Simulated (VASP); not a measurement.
A run of VASP 6.6.1 is set up as follows.

The input POSCAR:

```
MgO
1.0
    4.2042173703      0.0000000000      0.0000000000
    0.0000000000     -4.2042173703      0.0000000000
    0.0000000000      0.0000000000     -4.2042173703
Mg O
4 4
Direct
    0.0000000000      0.0000000000      0.0000000000
    0.5000000000      0.5000000000      0.0000000000
    0.5000000000      0.0000000000      0.5000000000
    0.0000000000      0.5000000000      0.5000000000
    0.4643215403      0.0000000000      0.0000000000
    0.0000000000      0.5000000000      0.0000000000
    0.0000000000      0.0000000000      0.5000000000
    0.5000000000      0.5000000000      0.5000000000
```

INCAR.step1

```
PREC = Accurate
ENCUT = 520
ISMEAR = 0
SIGMA = 0.05
LREAL = False
LASPH = True
NELM = 60
NBANDS = 26
GGA = PE
ALGO = Normal
EDIFF = 1E-4
LWAVE = True
LCHARG = False
```

INCAR.step2

```
PREC = Accurate
ENCUT = 520
EDIFF = 1E-6
ISMEAR = 0
SIGMA = 0.05
LREAL = False
LASPH = True
NELM = 60
ALGO = Normal
ISIF = 2
LWAVE = False
LCHARG = False
METAGGA = R2SCAN
LMIXTAU = True
NBANDS = 26
ISTART = 1
```

The input KPOINTS:

```
regular mesh
0
Gamma
  6 6 6
```

Potentials or basis: VASP PAW PBE potentials, release 64 (Mg, O).

Launch:

```sh
$ cat potpaw_PBE.64/Mg/POTCAR potpaw_PBE.64/O/POTCAR > POTCAR
$ cp INCAR.step1 INCAR
$ mpirun -np 1 vasp_std > vasp.out
$ cp INCAR.step2 INCAR
$ mpirun -np 1 vasp_std > vasp.out
```

(1) Estimate the band gap on the k mesh.

(2) What does it give for the pressure?

(3) Predict the largest force.

## Answers

(1) 5.62 eV.

(2) -0.5 GPa.

(3) 1.864 eV/Å.

Caveat: the cell differs from its parent crystal (atom 5 (O) moved +0.150 Å towards its neighbour atom 1 (Mg) at 2.102 Å); the PAW data sets were made with another functional, which shifts forces and pressure a little.

The r2SCAN single point behind this (8 atoms in its input) needed 2.1 min on one MPI rank of AMD EPYC 9R45 (Zen 5). The host was shared with other jobs, which can slow a run.
